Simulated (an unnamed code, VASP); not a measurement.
## Rb4S3: VASP beside the unnamed code

```
Rb S
1.0
     6.25368    0.00000    0.00000
     0.00000    6.25368    0.00000
     0.00000    0.00000    6.25368
Rb S
4 3
Cartesian
  0.0000 3.1268 3.1268
  3.1268 0.0000 3.1268
  3.1268 3.1268 0.0000
  3.1268 3.1268 3.1268
  3.1268 0.0000 0.0000
  0.0000 3.1268 0.0000
  0.0000 0.0000 3.1268
```

Alike in both runs: task relaxation of cell and atoms; functional PBE; k mesh 4 × 4 × 4; occupations gaussian, width 0.1 eV; no spin polarisation.

|  | VASP | unnamed code |
| --- | --- | --- |
| version | VASP 6.6.1 | unnamed code |
| potentials or method | VASP PAW PBE potentials, release 64 (Rb_sv, S), cutoff 600 eV | scalar-relativistic, plane waves, PAW |
| valence electrons in the cell | 54 | 54 |

|  | VASP | unnamed code | unnamed code less VASP |
| --- | --- | --- | --- |
| gap on the k mesh at the Fermi level, each at its own relaxed structure (eV) | none | none | - |
| relaxed volume (Å³/atom) | 42.89 | 41.90 | -0.997 |
| relaxed length of the cell vector where the two differ most in proportion (Å) | 6.696 | 6.644 | -0.0523 |

A gap of «none» marks a metal or a gap that the smearing closes.

Noted on VASP's run: the volume moved by over 15 %.

Cost of the runs:

- unnamed code: 12 s of wall time on 1 thread of an Intel Xeon 6975P-C (Granite Rapids), started by `dft run input.yaml --threads 1 --pin off --max-ram 2048MiB --backend cpu --events-out ev --progress --plain --runs-dir out`.

Each run was timed once on a shared host, so it is rough. The unnamed code's time covers its whole relaxation, of 4 steps. The unnamed code was a development build. These times show the scale of the cost.
